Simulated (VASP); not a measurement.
# V (Im-3m) in VASP: notebook, part 2 of 2

VASP 6.6.1.

## 5. Single point, PBE, collinear spin, ferromagnetic start (14.28 Å³/atom)

This run uses another cell than the first one, of 14.28 Å³/atom.

File INCAR:

```
  PREC = Accurate
  ENCUT = 520
  EDIFF = 1E-6
  ISMEAR = -1
  SIGMA = 0.05
  LREAL = F
  LASPH = T
  NELM = 150
  ALGO = Normal
  ISIF = 2
  LWAVE = F
  LCHARG = F
  ISPIN = 2
  MAGMOM = 1.5
  LORBIT = 11
  LMAXMIX = 4
  GGA = PE
  NBANDS = 16
```

File KPOINTS:

```
Automatic mesh
0
Gamma
  16 16 16
```

File POSCAR:

```
V
1.0
   -1.5282636804      1.5282636804      1.5282636804
    1.5282636804     -1.5282636804      1.5282636804
    1.5282636804      1.5282636804     -1.5282636804
V
1
Direct
    0.0000000000      0.0000000000      0.0000000000
```

Potentials or basis: VASP PAW PBE potentials, release 64 (V_sv).

Run with:

```bash
> cat potpaw_PBE.64/V_sv/POTCAR > POTCAR
> mpirun -np 1 vasp_std > vasp.out
```

OUTCAR:

```text
PREC = Accurate
   ENCUT = 520
   EDIFF = 1E-6
   ISMEAR = -1
   LREAL = F
   LASPH = T
   NELM = 150
   ISIF = 2
   ISPIN = 2
   LORBIT = 11
   GGA = PE

 ion  position               nearest neighbor table
   1  0.000  0.000  0.000-

  LATTYP: Found a body centered cubic cell.
 ALAT       =     3.0565273608

  Lattice vectors:

 A1 = (  -1.5282636804,   1.5282636804,   1.5282636804)
 A2 = (   1.5282636804,  -1.5282636804,   1.5282636804)
 A3 = (   1.5282636804,   1.5282636804,  -1.5282636804)

Analysis of symmetry for initial positions (statically):
=====================================================================
 Subroutine PRICEL returns:
 Original cell was already a primitive cell.

 Routine SETGRP: Setting up the symmetry group for a
 body centered cubic supercell.

 Subroutine GETGRP returns: Found 48 space group operations
 (whereof 48 operations were pure point group operations)
 out of a pool of 48 trial point group operations.

The static configuration has the point symmetry O_h .

Analysis of symmetry for dynamics (positions and initial velocities):
[... 637 lines left out ...]
 spin component 2

 k-point     1 :       0.0000    0.0000    0.0000
  band No.  band energies     occupation
      1     -54.8035      1.00000
      2     -28.1895      1.00000
      3     -28.1895      1.00000
      4     -28.1895      1.00000
      5       2.5468      1.00000
      6       9.3895      0.00037
[... 435 lines left out ...]
      5       6.3842      1.00000
      6       8.1167      1.00000
[... 8 lines left out ...]
     15      35.2327      0.00000
     16      38.8508      0.00000

 [... further k-points ...]

------------------------ aborting loop because EDIFF is reached ----------------------------------------

  FORCE on cell =-STRESS in cart. coord.  units (eV):
  Direction    XX          YY          ZZ          XY          YZ          ZX
  --------------------------------------------------------------------------------------
  -------------------------------------------------------------------------------------
  Total       -0.8219461     -0.8219461     -0.8219461     -0.0000000     -0.0000000      0.0000000
  in kB      -92.2356997    -92.2356997    -92.2356997     -0.0000000     -0.0000000      0.0000000
  external PRESSURE =     -92.2356997 kB  Pullay stress =       0.0000000 kB

 VOLUME and BASIS-vectors are now :
 -----------------------------------------------------------------------------
  energy-cutoff  :      520.00
  volume of cell :       14.28
      direct lattice vectors                 reciprocal lattice vectors
    -1.528263680  1.528263680  1.528263680     0.000000000  0.327168673  0.327168673
     1.528263680 -1.528263680  1.528263680     0.327168673  0.000000000  0.327168673
     1.528263680  1.528263680 -1.528263680     0.327168673  0.327168673  0.000000000

 POSITION                                       TOTAL-FORCE (eV/Angst)
 -----------------------------------------------------------------------------------
      0.00000      0.00000      0.00000         0.000000      0.000000      0.000000
 -----------------------------------------------------------------------------------
    total drift:                                0.000000     -0.000000      0.000000

  FREE ENERGIE OF THE ION-ELECTRON SYSTEM (eV)
  ---------------------------------------------------
  free  energy   TOTEN  =        -8.9735117024 eV

  energy  without entropy=       -8.9563569726  energy(sigma->0) =       -8.96493434

 total charge

# of ion       s       p       d       tot
------------------------------------------
    1        2.325   6.205   3.024  11.554

 magnetization (x)

# of ion       s       p       d       tot
------------------------------------------
    1        0.000   0.000   0.000   0.000
```

OSZICAR:

```text
N       E                     dE             d eps       ncg     rms          rms(c)
DAV:   1     0.932019466271E+02    0.93202E+02   -0.65273E+03  9368   0.885E+02
DAV:   2    -0.863535027731E+01   -0.10184E+03   -0.97813E+02 10296   0.270E+02
DAV:   3    -0.101478889791E+02   -0.15125E+01   -0.15107E+01 10536   0.360E+01
DAV:   4    -0.101540500648E+02   -0.61611E-02   -0.61610E-02 11000   0.242E+00
DAV:   5    -0.101541068722E+02   -0.56807E-04   -0.56807E-04 10608   0.217E-01    0.178E+01
DAV:   6    -0.896679812609E+01    0.11873E+01   -0.17917E+00  9432   0.224E+01    0.195E+00
DAV:   7    -0.897580514434E+01   -0.90070E-02   -0.85863E-02 10120   0.261E+00    0.141E+00
DAV:   8    -0.897430134077E+01    0.15038E-02   -0.51855E-03 10256   0.877E-01    0.853E-01
DAV:   9    -0.897308372292E+01    0.12176E-02   -0.14829E-03 10648   0.430E-01    0.131E-01
DAV:  10    -0.897341456190E+01   -0.33084E-03   -0.57934E-04 10184   0.222E-01    0.579E-02
DAV:  11    -0.897347591637E+01   -0.61354E-04   -0.71625E-05 10808   0.653E-02    0.286E-02
DAV:  12    -0.897350138461E+01   -0.25468E-04   -0.16886E-05 10296   0.269E-02    0.167E-02
DAV:  13    -0.897350592644E+01   -0.45418E-05   -0.10781E-06  7648   0.794E-03    0.118E-02
DAV:  14    -0.897351114087E+01   -0.52144E-05   -0.52723E-06 10408   0.128E-02    0.329E-03
DAV:  15    -0.897351170239E+01   -0.56152E-06   -0.10106E-06  5272   0.546E-03
   1 F= -.89735117E+01 E0= -.89649343E+01  d E =-.171547E-01  mag=     0.0001
```

Run time: 46 s. Hardware: 1 thread of AMD EPYC 7R13, shared host; peak memory 0.17 GiB.

Results:

```yaml
Free_energy: -8.9735 eV
Pressure: -9.2 GPa
Net_moment: 0.00 μB per cell
Valence_electrons_inside_the_program's_atomic_spheres: V 11.55
```

Levels at points of the mesh, in eV from the Fermi level:
Spin up:
```
           k point  band 5  band 6  band 7  band 8  band 9  band 10
(0.00, 0.00, 0.00)   -6.45    0.39    0.39    0.39    2.26     2.26
(0.50, 0.00, 0.00)   -2.98   -1.02    1.45    2.25    2.58     3.80
(0.50, 0.50, 0.50)   -2.74   -2.74    3.44    3.44    3.44     9.68
```
Spin down:
```csv
k point,band 5,band 6,band 7,band 8,band 9,band 10
"(0.00, 0.00, 0.00)",-6.45,0.39,0.39,0.39,2.26,2.26
"(0.50, 0.00, 0.00)",-2.98,-1.02,1.45,2.25,2.58,3.80
"(0.50, 0.50, 0.50)",-2.74,-2.74,3.44,3.44,3.44,9.68
```

Caveat: the cell stands under tension; the moments typed at the start vanished in this run.

## 6. Overview

| cell | gap on the mesh (eV) | pressure (GPa) | moment (μB) |
| --- | --- | --- | --- |
| a = 2.544 Å, angles 109.5°, 1 atom | none | 12.7 | 0.00 |
| a = 2.570 Å, angles 109.5°, 1 atom | none | 6.1 | 0.00 |
| a = 2.622 Å, angles 109.5°, 1 atom | none | -4.8 | 0.00 |
| a = 2.647 Å, angles 109.5°, 1 atom | none | -9.2 | 0.00 |

Alike in all rows: task single point; level PBE; potentials or basis VASP PAW PBE potentials, release 64 (V_sv); spin collinear, ferromagnetic start; k mesh 16 × 16 × 16; cutoff (eV) 520; smearing fermi-dirac 0.05 eV.

Caveats: the moments typed at the start vanished in this run; the cell stands under pressure (at least some runs); the cell stands under tension (at least some runs).

Absolute energies hang on the potentials; compare differences alone.
